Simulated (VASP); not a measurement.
# SnSe (I4/mmm) in VASP: a series of runs, part 2 of 2

VASP 6.6.1. The steps go on from the part before.

### 4 Single point, PBEsol (equal xx and yy strain of +1 %)

File INCAR:

```
PREC = Accurate
ENCUT = 500
EDIFF = 1E-6
ISMEAR = -1
SIGMA = 0.01
LREAL = False
LASPH = True
NELM = 120
ALGO = Normal
ISIF = 2
LWAVE = False
LCHARG = False
GGA = PS
NBANDS = 17
GGA_COMPAT = False
```

File KPOINTS:

```
Automatic mesh
0
Gamma
  7 7 7
```

File POSCAR:

```
SnSe
1.0
    0.0000000000      3.0401000000      3.0100000000
    3.0401000000      0.0000000000      3.0100000000
    3.0401000000      3.0401000000      0.0000000000
Sn Se
1 1
Direct
    0.0000000000      0.0000000000      0.0000000000
    0.5000000000      0.5000000000      0.5000000000
```

Potentials or basis: VASP PAW PBE potentials, release 64 (Sn_d, Se).

Run with:

```sh
$ cat potpaw_PBE.64/Sn_d/POTCAR potpaw_PBE.64/Se/POTCAR > POTCAR
$ mpirun -np 1 vasp_std > vasp.out
```

OUTCAR:

```text
PREC = Accurate
   ENCUT = 500
   EDIFF = 1E-6
   ISMEAR = -1
   LREAL = False
   LASPH = True
   NELM = 120
   ISIF = 2
   GGA = PS

 ion  position               nearest neighbor table
   1  0.000  0.000  0.000-   2 3.01   2 3.01   2 3.04   2 3.04   2 3.04   2 3.04
   2  0.500  0.500  0.500-   1 3.01   1 3.01   1 3.04   1 3.04   1 3.04   1 3.04

  LATTYP: Found a body centered tetragonal cell.
 ALAT       =     4.2993506510
 C/A-ratio  =     1.4002114479

  Lattice vectors:

 A1 = (   0.0000000000,  -3.0401000000,  -3.0100000000)
 A2 = (   0.0000000000,   3.0401000000,  -3.0100000000)
 A3 = (   3.0401000000,   0.0000000000,   3.0100000000)

Analysis of symmetry for initial positions (statically):
=====================================================================
 Subroutine PRICEL returns:
 Original cell was already a primitive cell.

 Routine SETGRP: Setting up the symmetry group for a
 body centered tetragonal supercell.

 Subroutine GETGRP returns: Found 16 space group operations
 (whereof 16 operations were pure point group operations)
 out of a pool of 16 trial point group operations.

The static configuration has the point symmetry D_4h.

Analysis of symmetry for dynamics (positions and initial velocities):
=====================================================================
 Subroutine PRICEL returns:
 Original cell was already a primitive cell.

 Routine SETGRP: Setting up the symmetry group for a
 body centered tetragonal supercell.

 Subroutine GETGRP returns: Found 16 space group operations
 (whereof 16 operations were pure point group operations)
 out of a pool of 16 trial point group operations.

The dynamic configuration has the point symmetry D_4h.

 Subroutine INISYM returns: Found 16 space group operations
[... 104 lines left out ...]
   ISYM   =      2    0-nonsym 1-usesym 2-fastsym
   POTIM  = 0.5000    time-step for ionic-motion
   TEBEG  =    0.0;   TEEND  =   0.0 temperature during run
   PSTRESS=    0.0 pullay stress
   NELECT =      20.0000    total number of electrons
   NUPDOWN=      -1.0000    fix difference up-down
   EMIN   =  10.00;   EMAX   =-10.00  energy-range for DOS
   EFERMI =   0.00;   METHOD = LEGACY
   ISMEAR =    -1;   SIGMA  =   0.01  broadening in eV -4-tet -1-fermi 0-gaus
   EFERMI_NEDOS =   21; number of points for ismear=-14 and -15
   IALGO  =     38    algorithm
   IMIX   =      4    mixing-type and parameters
     AMIX     =   0.40;   BMIX     =  1.00
     AMIX_MAG =   1.60;   BMIX_MAG =  1.00
  volume/ion in A,a.u.               =      27.82       187.73
  Fermi-wavevector in a.u.,A,eV,Ry     =   1.164021  2.199680 18.435139  1.354944
  Thomas-Fermi vector in A             =   2.300564
   LORBIT       =      0    0 simple, 1 ext, 2 COOP (PROOUT), +10 PAW based schemes
   GGA     = PS    functional components
   LHFCALC =     F    Hartree Fock is set to
   AEXX    =    0.0000 exact exchange contribution
   IVDW    =     0    specifies the selected vdW correction
   LEPSILON=     F    determine dielectric tensor
   LRPA    =     F    only Hartree local field effects (RPA)
 non-spin polarized calculation
  energy-cutoff  :      500.00
  volume of cell :       55.64
 maximum number of plane-waves:      1423
   NGX = 15   NGY = 15   NGZ = 15

 number of electron      19.9999999 magnetization

 Free energy of the ion-electron system (eV)
  ---------------------------------------------------
  ext. energy  EPLUGINS =         0.00000000
  ---------------------------------------------------
  free energy    TOTEN  =        -8.95718529 eV

  energy without entropy =       -8.95718529  energy(sigma->0) =       -8.95718529

 E-fermi :   5.3165     XC(G=0):  -9.6867

 val. band max:        5.1004873635   @ k =  -0.2857  -0.0000   0.1429
 cond. band min:       5.8356802953   @ k =  -0.2857   0.1429   0.0000
 fundamental gap:      0.7351929319
 Fermi energy:         5.3164677757

 k-point     1 :       0.0000    0.0000    0.0000
  band No.  band energies     occupation
      1     -16.2703      2.00000
      2     -16.2690      2.00000
      3     -16.2672      2.00000
      4     -16.2672      2.00000
      5     -16.2645      2.00000
      6      -8.5197      2.00000
[... 457 lines left out ...]
      4     -16.2584      2.00000
      5     -16.2539      2.00000
      6      -7.4874      2.00000
[... 9 lines left out ...]
     16      15.4401      0.00000
     17      16.5689      0.00000

 [... further k-points ...]
[... 5 lines left out ...]
  --------------------------------------------------------------------------------------
  -------------------------------------------------------------------------------------
  Total       -1.0872446     -1.0872446     -0.7206903      0.0000000     -0.0000000     -0.0000000
  in kB      -31.3087412    -31.3087412    -20.7532925      0.0000000     -0.0000000     -0.0000000
  external PRESSURE =     -27.7902583 kB  Pullay stress =       0.0000000 kB

 VOLUME and BASIS-vectors are now :
 -----------------------------------------------------------------------------
  energy-cutoff  :      500.00
  volume of cell :       55.64
      direct lattice vectors                 reciprocal lattice vectors
     0.000000000  3.040100000  3.010000000    -0.164468274  0.164468274  0.166112957
     3.040100000  0.000000000  3.010000000     0.164468274 -0.164468274  0.166112957
     3.040100000  3.040100000  0.000000000     0.164468274  0.164468274 -0.166112957

 POSITION                                       TOTAL-FORCE (eV/Angst)
 -----------------------------------------------------------------------------------
      0.00000      0.00000      0.00000        -0.000000      0.000000      0.000000
      3.04010      3.04010      3.01000         0.000000      0.000000     -0.000000
 -----------------------------------------------------------------------------------
    total drift:                                0.000000     -0.000000     -0.000000

  FREE ENERGIE OF THE ION-ELECTRON SYSTEM (eV)
  ---------------------------------------------------
  free  energy   TOTEN  =        -8.9571852872 eV

  energy  without entropy=       -8.9571852871  energy(sigma->0) =       -8.95718529
```

OSZICAR:

```text
N       E                     dE             d eps       ncg     rms          rms(c)
DAV:   1     0.130859014113E+03    0.13086E+03   -0.96525E+03  1395   0.142E+03
DAV:   2     0.364629285988E+01   -0.12721E+03   -0.12355E+03  1458   0.340E+02
DAV:   3    -0.881417591065E+01   -0.12460E+02   -0.12380E+02  1646   0.928E+01
DAV:   4    -0.913284697193E+01   -0.31867E+00   -0.31844E+00  1645   0.159E+01
DAV:   5    -0.914164506351E+01   -0.87981E-02   -0.87975E-02  1944   0.261E+00    0.292E+00
DAV:   6    -0.896094847889E+01    0.18070E+00   -0.45005E-01  2010   0.423E+00    0.171E+00
DAV:   7    -0.895725651559E+01    0.36920E-02   -0.71806E-02  1609   0.128E+00    0.842E-01
DAV:   8    -0.895737783267E+01   -0.12132E-03   -0.75985E-03  1661   0.723E-01    0.101E-01
DAV:   9    -0.895715448094E+01    0.22335E-03   -0.14278E-03  1981   0.270E-01    0.456E-02
DAV:  10    -0.895718356408E+01   -0.29083E-04   -0.12074E-04  1579   0.704E-02    0.849E-03
DAV:  11    -0.895718524156E+01   -0.16775E-05   -0.62475E-06  1855   0.189E-02    0.209E-03
DAV:  12    -0.895718528716E+01   -0.45601E-07   -0.22555E-07  1002   0.611E-03
   1 F= -.89571853E+01 E0= -.89571853E+01  d E =-.879632E-11
```

Wall time 45 s (1 thread of Intel Xeon 8259CL, shared host); peak memory 0.19 GiB.

What came out:

- Free energy: -8.9572 eV
- Pressure: -2.8 GPa
- Band gap on the k mesh: 0.74 eV (least direct gap 0.74 eV)

Caveat: the cell differs from its parent crystal (equal xx and yy strain of +1 %); semilocal functionals underestimate gaps, and a narrow one can read as zero; the PAW data sets were made with another functional, which shifts forces and pressure a little; spin-orbit coupling is left out, which moves the levels of the heavy elements.

### 5 Overview

| cell | gap on the mesh (eV) | pressure (GPa) |
| --- | --- | --- |
| a = 4.214, b = 4.214, c = 4.172 Å, angles 60.3, 60.3, 59.3°, 2 atoms | 0.54 | 0.3 |
| a = 4.214, b = 4.214, c = 4.257 Å, angles 59.7, 59.7, 60.7°, 2 atoms | 0.62 | -0.8 |
| a = 4.278, b = 4.278, c = 4.299 Å, angles 59.8, 59.8, 60.3°, 2 atoms | 0.74 | -2.8 |

Alike in all rows: task single point; level PBEsol; potentials or basis VASP PAW PBE potentials, release 64 (Sn_d, Se); no spin polarisation; k mesh 7 × 7 × 7; cutoff (eV) 500; smearing fermi-dirac 0.01 eV.

Caveats: semilocal functionals underestimate gaps, and a narrow one can read as zero; the PAW data sets were made with another functional, which shifts forces and pressure a little; spin-orbit coupling is left out, which moves the levels of the heavy elements.

Absolute energies hang on the potentials; compare differences alone.
